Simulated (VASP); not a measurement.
# Cd4Se (P-4m2) in VASP: a series of runs

Cd4Se is run at these levels: PBE; tasks: relaxation of shape and atoms at fixed volume.

All numbers are computed with VASP 6.6.1; they aren't measurements. Logs are shortened: lines on timing, memory, paths and dates and some standing lists are left out, and cuts for length are marked.

## 1. The cell of the first run

Symmetry: P-4m2, No. 115, tetragonal system. The conventional cell has a = 4.043 Å, b = 4.043 Å, c = 7.592 Å, α = 90.00°, β = 90.00°, γ = 90.00°. Cd (site symmetry 2mm) has 2 Se at 2.61 Å and 4 Cd at 2.95 Å within 3.4 Å. Within 3.8 Å of Cd (site symmetry -4m2) lie 8 Cd at 2.86 to 2.95 Å and 2 Se at 3.80 Å. Within 3.8 Å of Cd (site symmetry -4m2) lie 8 Cd at 2.86 to 2.95 Å. Se (site symmetry -4m2) has 4 Cd at 2.61 Å within 3.4 Å.

## 2. Relaxation of shape and atoms at fixed volume, PBE (24.82 Å³/atom)

The input, INCAR:

```
SYSTEM = Cd4Se
PREC     = Accurate       ! precision mode
ENCUT    = 500            ! plane-wave cutoff, eV
EDIFF    = 1E-7           ! SCF threshold, eV
ISMEAR   = 0              ! smearing method
SIGMA    = 0.1            ! smearing width, eV
LREAL    = .False.        ! projectors in reciprocal space
LASPH    = .True.         ! aspherical terms in the spheres
NELM     = 120            ! most SCF steps
ALGO     = Normal         ! electronic algorithm
ISIF     = 4              ! what is computed and relaxed
LWAVE    = .False.        ! write WAVECAR
LCHARG   = .False.        ! write CHGCAR
GGA      = PE             ! functional
IBRION   = 2              ! ionic algorithm
NSW      = 50             ! ionic steps
EDIFFG   = -0.01          ! ionic threshold
GGA_COMPAT= .False.      
NELMIN   = 4
```

The input, KPOINTS:

```
regular mesh
0
Gamma
  8 8 4
  0 0 0
```

The input, POSCAR:

```
Cd4Se
1.0
    4.0426567075      0.0000000000      0.0000000000
    0.0000000000      4.0426567075      0.0000000000
    0.0000000000      0.0000000000      7.5920105060
Cd Se
4 1
Direct
    0.5000000000      0.0000000000      0.7825609848
    0.0000000000      0.5000000000      0.2174390152
    0.0000000000      0.0000000000      0.5000000000
    0.5000000000      0.5000000000      0.5000000000
    0.0000000000      0.0000000000      0.0000000000
```

Potentials or basis: VASP PAW PBE potentials, release 64 (Cd, Se).

Command:

```sh
cat potpaw_PBE.64/Cd/POTCAR potpaw_PBE.64/Se/POTCAR > POTCAR
mpirun -np 1 vasp_std > vasp.out
```

OUTCAR:

```text
SYSTEM = Cd4Se
   PREC = Accurate
   ENCUT = 500
   EDIFF = 1E-7
   ISMEAR = 0
   LREAL = .False.
   LASPH = .True.
   NELM = 120
   ISIF = 4
   GGA = PE
   IBRION = 2
   NSW = 50
   EDIFFG = -0.01
   NELMIN = 4

 ion  position               nearest neighbor table
   1  0.500  0.000  0.783-   5 2.61   5 2.61   3 2.95   4 2.95   3 2.95   4 2.95
   2  0.000  0.500  0.217-   5 2.61   5 2.61   3 2.95   3 2.95   4 2.95   4 2.95
   3  0.000  0.000  0.500-   4 2.86   4 2.86   4 2.86   4 2.86   2 2.95   1 2.95   1 2.95   2 2.95

   4  0.500  0.500  0.500-   3 2.86   3 2.86   3 2.86   3 2.86   2 2.95   2 2.95   1 2.95   1 2.95

   5  0.000  0.000  0.000-   1 2.61   2 2.61   2 2.61   1 2.61

  LATTYP: Found a simple tetragonal cell.
 ALAT       =     4.0426567075
 C/A-ratio  =     1.8779755629

  Lattice vectors:

 A1 = (   4.0426567075,   0.0000000000,   0.0000000000)
 A2 = (   0.0000000000,   4.0426567075,   0.0000000000)
 A3 = (   0.0000000000,   0.0000000000,   7.5920105060)

Analysis of symmetry for initial positions (statically):
=====================================================================
 Subroutine PRICEL returns:
 Original cell was already a primitive cell.

 Routine SETGRP: Setting up the symmetry group for a
 simple tetragonal supercell.

 Subroutine GETGRP returns: Found  8 space group operations
 (whereof  8 operations were pure point group operations)
 out of a pool of 16 trial point group operations.

The static configuration has the point symmetry D_2d.

Analysis of symmetry for dynamics (positions and initial velocities):
=====================================================================
 Subroutine PRICEL returns:
 Original cell was already a primitive cell.

 Routine SETGRP: Setting up the symmetry group for a
 simple tetragonal supercell.

 Subroutine GETGRP returns: Found  8 space group operations
 (whereof  8 operations were pure point group operations)
 out of a pool of 16 trial point group operations.

The dynamic configuration has the point symmetry D_2d.

 Subroutine INISYM returns: Found  8 space group operations
 (whereof  8 operations are pure point group operations),
 and found     1 'primitive' translations

[... 105 lines left out ...]
   NFREE  =      1    steps in history (QN), initial steepest desc. (CG)
   ISIF   =      4    stress and relaxation
   ISYM   =      2    0-nonsym 1-usesym 2-fastsym
   POTIM  = 0.5000    time-step for ionic-motion
   TEBEG  =    0.0;   TEEND  =   0.0 temperature during run
   PSTRESS=    0.0 pullay stress
   NELECT =      54.0000    total number of electrons
   NUPDOWN=      -1.0000    fix difference up-down
   EMIN   =  10.00;   EMAX   =-10.00  energy-range for DOS
   EFERMI =   0.00;   METHOD = LEGACY
   ISMEAR =     0;   SIGMA  =   0.10  broadening in eV -4-tet -1-fermi 0-gaus
   EFERMI_NEDOS =   21; number of points for ismear=-14 and -15
   IALGO  =     38    algorithm
   IMIX   =      4    mixing-type and parameters
     AMIX     =   0.40;   BMIX     =  1.00
     AMIX_MAG =   1.60;   BMIX_MAG =  1.00
  volume/ion in A,a.u.               =      24.82       167.46
  Fermi-wavevector in a.u.,A,eV,Ry     =   1.240631  2.344452 20.941610  1.539165
  Thomas-Fermi vector in A             =   2.375063
   LORBIT       =      0    0 simple, 1 ext, 2 COOP (PROOUT), +10 PAW based schemes
   GGA     = PE    functional components
   LHFCALC =     F    Hartree Fock is set to
   AEXX    =    0.0000 exact exchange contribution
   IVDW    =     0    specifies the selected vdW correction
   LEPSILON=     F    determine dielectric tensor
   LRPA    =     F    only Hartree local field effects (RPA)
 conjugate gradient relaxation of ions
 non-spin polarized calculation
 Gauss-broadening in eV      SIGMA  =   0.10
  energy-cutoff  :      500.00
  volume of cell :      124.08
 maximum number of plane-waves:      3179
 NGX is ok and might be reduce to    30

--------------------------------------- Ionic step        1  -------------------------------------------

 number of electron      53.9999976 magnetization

 Free energy of the ion-electron system (eV)
  ---------------------------------------------------
  ext. energy  EPLUGINS =         0.00000000
  ---------------------------------------------------
  free energy    TOTEN  =        -6.72739999 eV

  energy without entropy =       -6.72352241  energy(sigma->0) =       -6.72546120

------------------------ aborting loop because EDIFF is reached ----------------------------------------

  FORCE on cell =-STRESS in cart. coord.  units (eV):
  Direction    XX          YY          ZZ          XY          YZ          ZX
  --------------------------------------------------------------------------------------
  -------------------------------------------------------------------------------------
  Total        4.9685859      4.9685859      5.1740023      0.0000000      0.0000000      0.0000000
  in kB       64.1583013     64.1583013     66.8107994      0.0000000      0.0000000      0.0000000
  external PRESSURE =      65.0424673 kB  Pullay stress =       0.0000000 kB
[... 65 lines left out ...]
--------------------------------------- Ionic step        3  -------------------------------------------

 number of electron      53.9999981 magnetization

 Free energy of the ion-electron system (eV)
  ---------------------------------------------------
  ext. energy  EPLUGINS =         0.00000000
  ---------------------------------------------------
  free energy    TOTEN  =        -6.72791180 eV

  energy without entropy =       -6.72373496  energy(sigma->0) =       -6.72582338

 E-fermi :   2.3699     XC(G=0):  -9.8859

 val. band max:        2.2995994111   @ k =   0.5000   0.3750   0.5000
 cond. band min:       2.3922709059   @ k =   0.5000   0.3750   0.5000
 fundamental gap:      0.0926714948
 Fermi energy:         2.3699438384

 k-point     1 :       0.0000    0.0000    0.0000
  band No.  band energies     occupation
      1     -11.3165      2.00000
      2      -7.8340      2.00000
      3      -7.7605      2.00000
      4      -7.5514      2.00000
      5      -7.3996      2.00000
      6      -7.3996      2.00000
[... 829 lines left out ...]
     31       5.7034      0.00000
     32       6.6141      0.00000

 [... further k-points ...]

------------------------ aborting loop because EDIFF is reached ----------------------------------------

  FORCE on cell =-STRESS in cart. coord.  units (eV):
  Direction    XX          YY          ZZ          XY          YZ          ZX
  --------------------------------------------------------------------------------------
  -------------------------------------------------------------------------------------
  Total        5.0031065      5.0031065      5.0075970      0.0000000      0.0000000      0.0000000
  in kB       64.6040584     64.6040584     64.6620438      0.0000000      0.0000000      0.0000000
  external PRESSURE =      64.6233869 kB  Pullay stress =       0.0000000 kB
[... 20 lines left out ...]
  FREE ENERGIE OF THE ION-ELECTRON SYSTEM (eV)
  ---------------------------------------------------
  free  energy   TOTEN  =        -6.7279118030 eV

  energy  without entropy=       -6.7237349582  energy(sigma->0) =       -6.72582338

 reached required accuracy - stopping structural energy minimisation
```

Wall time 7.3 min (1 thread of AMD EPYC 9755, shared host); peak memory 0.26 GiB.

What came out:

| Item | Value |
| --- | --- |
| Free energy | -6.7279 eV |
| Energy gained by relaxing | 0.1 meV/atom |
| Ionic steps | 3 |
| Pressure after relaxing | 6.5 GPa |
| Largest force after relaxing | 0.005 eV/Å |
| Band gap on the k mesh | zero (bands 27 and 28 overlap by 3.17 eV) |

Forces in eV/Å, atoms in the order of the input:
```
Cd   0.000  0.000  0.005
Cd   0.000  0.000 -0.005
Cd   0.000  0.000  0.000
Cd   0.000  0.000  0.000
Se   0.000  0.000  0.000
```

Step by step:
```tsv
step	energy change (eV)	largest force (eV/Å)	pressure (GPa)	volume (Å³)
1	0.0000	0.0344	6.50	124.08
2	-0.0003	0.0196	6.49	124.08
3	-0.0005	0.0051	6.46	124.08
```

Final structure:
```xyz
5
Lattice="4.0354 0.0000 0.0000 0.0000 4.0354 0.0000 0.0000 0.0000 7.6193" Properties=species:S:1:pos:R:3 pbc="T T T"
Cd    2.0177    0.0000    5.9580
Cd    4.0354    2.0177    1.6612
Cd    0.0000    0.0000    3.8096
Cd    2.0177    2.0177    3.8096
Se    0.0000    0.0000    0.0000
```

## 3. Relaxation of shape and atoms at fixed volume, PBE (25.66 Å³/atom)

This run uses another cell than the first one, of 25.66 Å³/atom.

The input, INCAR:

```
SYSTEM = Cd4Se
ALGO     = Normal         ! electronic algorithm
EDIFF    = 1E-7           ! SCF threshold, eV
EDIFFG   = -0.01          ! ionic threshold
ENCUT    = 500            ! plane-wave cutoff, eV
GGA      = PE             ! functional
GGA_COMPAT= .False.      
IBRION   = 2              ! ionic algorithm
ISIF     = 4              ! what is computed and relaxed
ISMEAR   = 0              ! smearing method
LASPH    = .True.         ! aspherical terms in the spheres
LCHARG   = .False.        ! write CHGCAR
LREAL    = .False.        ! projectors in reciprocal space
LWAVE    = .False.        ! write WAVECAR
NELM     = 120            ! most SCF steps
NELMIN   = 4            
NSW      = 50             ! ionic steps
PREC     = Accurate       ! precision mode
SIGMA    = 0.1            ! smearing width, eV
```

The input, KPOINTS:

```
k-points
0
Gamma
  8 8 4
  0 0 0
```

The input, POSCAR:

```
Cd4Se
1.0
    4.0952448316      0.0000000000      0.0000000000
    0.0000000000      4.0952448316      0.0000000000
    0.0000000000      0.0000000000      7.6504944805
Cd Se
4 1
Direct
    0.5000000000      0.0000000000      0.7829769600
    0.0000000000      0.5000000000      0.2170230400
    0.0000000000      0.0000000000      0.5000000000
    0.5000000000      0.5000000000      0.5000000000
    0.0000000000      0.0000000000      0.0000000000
```

Potentials or basis: VASP PAW PBE potentials, release 64 (Cd, Se).

Command:

```sh
cat potpaw_PBE.64/Cd/POTCAR potpaw_PBE.64/Se/POTCAR > POTCAR
mpirun -np 1 vasp_std > vasp.out
```

It took 8.3 min on 1 thread of AMD EPYC 9755, shared host; peak memory 0.27 GiB.

Results (log left out):

```
Free energy                  : -6.8715 eV
Energy gained by relaxing    : 0.1 meV/atom
Ionic steps                  : 4
Pressure after relaxing      : 4.5 GPa
Largest force after relaxing : 0.003 eV/Å
Band gap on the k mesh       : zero (bands 27 and 28 overlap by 3.20 eV)
```

Forces on the atoms (eV/Å):
```
Cd   0.000  0.000  0.003
Cd   0.000  0.000 -0.003
Cd   0.000  0.000  0.000
Cd   0.000  0.000  0.000
Se   0.000  0.000  0.000
```

The path:
```csv
step,energy change (eV),largest force (eV/Å),pressure (GPa),volume (Å³)
1,0.0000,0.0336,4.50,128.31
2,-0.0003,0.0203,4.48,128.31
3,-0.0005,0.0104,4.45,128.31
4,-0.0005,0.0034,4.46,128.31
```

Final structure:
```yaml
crystal:
  lattice:
    - [4.08837, 0.00000, 0.00000]
    - [0.00000, 4.08837, 0.00000]
    - [0.00000, 0.00000, 7.67626]
  atoms:
    - { symbol: Cd, position: [0.50000, 0.00000, 0.78239] }
    - { symbol: Cd, position: [0.00000, 0.50000, 0.21761] }
    - { symbol: Cd, position: [0.00000, 0.00000, 0.50000] }
    - { symbol: Cd, position: [0.50000, 0.50000, 0.50000] }
    - { symbol: Se, position: [0.00000, 0.00000, 0.00000] }
```

Levels at points of the mesh, in eV from the Fermi level:
| k point | band 24 | band 25 | band 26 | band 27 | band 28 | band 29 | band 30 | band 31 |
| --- | --- | --- | --- | --- | --- | --- | --- | --- |
| (0.00, 0.00, 0.00) | -1.99 | -1.99 | -0.71 | 0.29 | 2.00 | 2.00 | 3.58 | 3.69 |
| (0.50, 0.00, 0.00) | -4.05 | -3.78 | -1.58 | -1.30 | 1.67 | 2.77 | 4.19 | 4.33 |
| (0.50, 0.50, 0.00) | -3.49 | -2.27 | -2.27 | -2.13 | -1.69 | 0.63 | 2.02 | 2.02 |
| (0.00, 0.00, 0.50) | -3.46 | -1.88 | -1.88 | 1.51 | 1.51 | 2.05 | 2.83 | 3.93 |
| (0.50, 0.00, 0.50) | -4.64 | -2.41 | -1.57 | -0.60 | 0.22 | 2.01 | 3.91 | 4.42 |
| (0.50, 0.50, 0.50) | -3.79 | -2.45 | -2.45 | -1.93 | -0.38 | -0.23 | 1.37 | 2.94 |

The gap in the log of VASP goes by the Fermi energy; the results here count the filled bands.